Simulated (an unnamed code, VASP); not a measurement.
One calculation of AlB2As3, two programs

```
Al B As
1.0
     3.57857    0.00000    0.00000
    -1.78928    3.09913    0.00000
     0.00000    0.00000   18.25449
Al B As
2 4 6
Direct
  0.33333 0.66667 0.99483
  0.33333 0.66667 0.34227
  0.33333 0.66667 0.66844
  0.66667 0.33333 0.16782
  0.66667 0.33333 0.51574
  0.66667 0.33333 0.82058
  0.33333 0.66667 0.13115
  0.33333 0.66667 0.47858
  0.33333 0.66667 0.78392
  0.66667 0.33333 0.28235
  0.66667 0.33333 0.63133
  0.66667 0.33333 0.93501
```

Alike in both runs: task single point; functional PBE; k mesh 12 × 12 × 2; occupations gaussian, width 0.01 eV; no spin polarisation.

```csv
,VASP,unnamed code
version,VASP 6.6.1,unnamed code
potentials or method,"VASP PAW PBE potentials, release 64 (Al, B, As)","scalar-relativistic, plane waves, PAW"
plane-wave cutoff (eV),500,420
valence electrons in the cell,48,108
```

```csv
,VASP,unnamed code,unnamed code less VASP
gap on the k mesh at the Fermi level (eV),0.04,0.05,+0.013
least direct gap on the mesh (eV),0.19,0.20,+0.009
pressure (GPa),0.3,0.0,-0.35
rms of the force components (eV/Å),0.011,0.002,-0.0093
```

Atom by atom the forces differ by 0.010 eV/Å (rms over components). VASP's potentials hold 48 valence electrons a cell and the unnamed code's 108, so a difference there can come from the potentials and not from the codes.

Time and hardware:

|  | VASP | unnamed code |
| --- | --- | --- |
| wall time | not given | 5.1 min |
| run on | 1 core | 1 thread |
| processor | virtual AMD Turin | Intel Xeon Platinum 8259CL (Skylake/Cascade Lake) |
| launch command | `mpirun -np 1 vasp_std > vasp.out` | `dft run input.yaml --threads 1 --pin off --max-ram 2560MiB --backend cpu --events-out ev --progress --plain --runs-dir out` |

Each run was timed once on a host shared with other jobs, which can slow it. A run may also have computed things that aren't shown. The unnamed code was a development build.
